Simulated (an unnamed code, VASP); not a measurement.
## Hg2Ru2O7: VASP beside the unnamed code

```
CELL_PARAMETERS angstrom
0.00000 5.15263 5.15263
5.15263 0.00000 5.15263
5.15263 5.15263 0.00000
ATOMIC_POSITIONS crystal
Hg 0.12500 0.12500 0.12500
Hg 0.62500 0.12500 0.12500
Hg 0.12500 0.12500 0.62500
Hg 0.12500 0.62500 0.12500
Ru 0.62500 0.62500 0.62500
Ru 0.12500 0.62500 0.62500
Ru 0.62500 0.62500 0.12500
Ru 0.62500 0.12500 0.62500
O 0.55988 0.94012 0.94012
O 0.69012 0.30988 0.69012
O 0.94012 0.55988 0.55988
O 0.30988 0.69012 0.30988
O 0.94012 0.55988 0.94012
O 0.69012 0.69012 0.30988
O 0.55988 0.94012 0.55988
O 0.30988 0.30988 0.69012
O 0.69012 0.30988 0.30988
O 0.94012 0.94012 0.55988
O 0.30988 0.69012 0.69012
O 0.55988 0.55988 0.94012
O 0.00000 0.00000 0.00000
O 0.25000 0.25000 0.25000
```

Alike in both runs: functional PBE; k mesh 6 × 6 × 6; occupations fermi-dirac, width 0.1 eV; no spin polarisation.

The unnamed code relaxed the structure, and its values are those at the end. VASP's run is a single point on that final structure, the one shown.

|  | VASP | unnamed code |
| --- | --- | --- |
| version | VASP 6.6.1 | unnamed code |
| potentials or method | VASP PAW PBE potentials, release 64 (Hg, Ru_pv, O) | PAW plane waves |
| plane-wave cutoff (eV) | 520 | 420 |
| valence electrons in the cell | 188 | 228 |

The unnamed code gave:

* gap on the k mesh at the Fermi level (eV): none
* pressure (GPa): 0.0

**Question.** What did VASP give for the same quantities?

**Answer.** gap on the k mesh at the Fermi level (eV): none; pressure (GPa): 0.5.

A gap of «none» marks a metal or a gap that the smearing closes. The functional is the same, so the differences come from potentials, cutoffs and numerics. VASP's potentials hold 188 valence electrons a cell and the unnamed code's 228, so a difference there can come from the potentials and not from the codes.

Neither program's run includes spin-orbit coupling.

How long it took:

|  | VASP | unnamed code |
| --- | --- | --- |
| wall time | not given | 41 s |
| run on | 1 MPI rank | 6 threads |
| processor | AMD EPYC 7R13 (Zen 3) | Intel Xeon Platinum 8488C (Sapphire Rapids) |
| GPUs | 1 NVIDIA H100 GPU | none |
| launch command | `mpirun -np 1 vasp_std > vasp.out` | `dft run input.yaml --threads 6 --pin off --max-ram 14336MiB --backend cpu --events-out ev --progress --plain --runs-dir out` |

Each run was timed once on a shared host, so it is rough. The unnamed code's time covers its whole relaxation, of 7 steps. The unnamed code was a development build.
